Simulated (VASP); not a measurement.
Wanted: the native input for a VASP 6.6.1 run.

| Item | Value |
| --- | --- |
| Task | single point |
| Functional | PBE |
| Potentials or basis | VASP PAW PBE potentials, release 64 (Cu, N) |
| Cutoff | 600 eV |
| k mesh | 5 × 5 × 5 |
| Occupations | fermi-dirac, width 0.05 eV |
| Spin | no spin polarisation |
| Dipole correction | no |
| Further INCAR settings | ALGO = Normal; EDIFF = 1e-06; NBANDS = 27 |

The structure of Cu3N lies in POSCAR:

```
Cu3N
1.0
    3.8041276624      0.0000000000      0.0000000000
    0.0000000000      3.8041276624      0.0000000000
    0.0000000000      0.0000000000      3.8041276624
Cu N
3 1
Direct
    0.0000000000      0.0000000000      0.5000000000
    0.0000000000      0.5000000000      0.0000000000
    0.5000000000      0.0000000000      0.0000000000
    0.0000000000      0.0000000000      0.0000000000
```

These files were run (other wordings do the same):

INCAR

```
SYSTEM = Cu3N
  ALGO = Normal
  EDIFF = 1E-6
  ENCUT = 600
  GGA = PE
  GGA_COMPAT = .FALSE.
  ISIF = 2
  ISMEAR = -1
  LASPH = .TRUE.
  LCHARG = .TRUE.
  LELF = .TRUE.
  LREAL = .FALSE.
  LVHAR = .TRUE.
  LWAVE = .FALSE.
  NBANDS = 27
  NELM = 120
  PREC = Accurate
  SIGMA = 0.05
```

KPOINTS

```
k-points
0
G
  5 5 5
  0 0 0
```

Potentials or basis: VASP PAW PBE potentials, release 64 (Cu, N).

Command:

```bash
$ cat potpaw_PBE.64/Cu/POTCAR potpaw_PBE.64/N/POTCAR > POTCAR
$ mpirun -np 1 vasp_std > vasp.out
```

It gave:

The pressure is 2.8 GPa and the band gap on the k mesh is 1.38 eV (least direct gap 1.80 eV).

Caveat: an odd mesh through Γ misses points on the zone boundary, where band edges can lie.

Run time: 36 s on 1 thread of Intel Xeon 8259CL (shared host), peak memory 0.17 GiB.
